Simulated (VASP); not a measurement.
Tl2B2Rh5 (a cell with a defect), 9 atoms in the cell. The cell holds a defect, 9 atoms: a = 8.312 Å, b = 4.149 Å, c = 4.151 Å, α = 89.62°, β = 90.19°, γ = 90.38°. 

| Item | Value |
| --- | --- |
| Program | VASP 6.6.1 |
| Task | single point |
| Functional | PBE |
| Potentials or basis | VASP PAW PBE potentials, release 64 (Rh_pv, Tl_d, B) |
| Cutoff | 520 eV |
| k mesh | 2 × 4 × 4 |
| Occupations | methfessel-paxton, width 0.15 eV |
| Spin | no spin polarisation |
| Dipole correction | no |
| Further INCAR settings | ALGO = Normal; EDIFF = 1e-06; NBANDS = 64 |

Potentials or basis: VASP PAW PBE potentials, release 64 (Rh_pv, Tl_d, B).

The run is started by

```bash
$ cat potpaw_PBE.64/Rh_pv/POTCAR potpaw_PBE.64/Tl_d/POTCAR potpaw_PBE.64/B/POTCAR > POTCAR
$ mpirun -np 1 vasp_std > vasp.out
```

Hardware: 1 thread of Intel(R) Xeon(R) 6975P-C (Granite Rapids) (shared host).

How long does it take, and how much memory?

It took 88 s on 1 thread of Intel(R) Xeon(R) 6975P-C (Granite Rapids), with other jobs on the host, peak memory 0.33 GiB. Counts: scf iterations 18, k points 20.
